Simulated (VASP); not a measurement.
**NaCl: single point with r2SCAN**

The system is NaCl.

```
Na Cl
1.0
     0.00000    2.80398    2.78996
     2.80398    0.00000    2.78996
     2.80398    2.80398    0.00000
Na Cl
1 1
Direct
  0.00000 0.00000 0.00000
  0.50000 0.50000 0.50000
```

This cell differs from its parent crystal: z stretched by -0.5 %, x and y held.

```yaml
Program: VASP 6.6.1
Task: single point
Functional: r2SCAN
Potentials_or_basis: VASP PAW PBE potentials, release 64 (Na_pv, Cl)
Cutoff: 550 eV
k_mesh: 8 × 8 × 8
Occupations: gaussian, width 0.01 eV
Spin: no spin polarisation
```

* Pressure: 0.0 GPa
* Band gap on the k mesh: 6.01 eV

Stress tensor (GPa, compression positive):
```
-0.11  0.00  0.00
 0.00 -0.11  0.00
 0.00  0.00  0.14
```

Levels at points of the mesh, in eV from the valence-band top:
```tsv
k point	band 3	band 4	band 5	band 6	band 7	band 8	band 9	band 10	band 11	band 12
(0.00, 0.00, 0.00)	-21.48	-13.27	0.00	0.00	0.00	6.01	11.77	11.77	11.81	14.03
(0.50, 0.00, 0.00)	-21.48	-12.91	-1.99	-0.30	-0.29	7.99	11.79	11.80	11.85	16.14
(0.50, 0.50, 0.00)	-21.49	-12.86	-1.74	-0.64	-0.64	8.50	8.58	12.41	16.10	16.10
(0.50, 0.00, 0.50)	-21.49	-12.86	-1.74	-0.63	-0.62	8.51	8.60	12.36	16.10	16.13
```

Wall time 2.2 min on 1 thread of Intel Xeon 8481C, with other jobs on the host, peak memory 0.18 GiB.

Caveat: the cell differs from its parent crystal (z stretched by -0.5 %, x and y held); the PAW data sets were made with another functional, which shifts forces and pressure a little. A k mesh can miss the band edges.
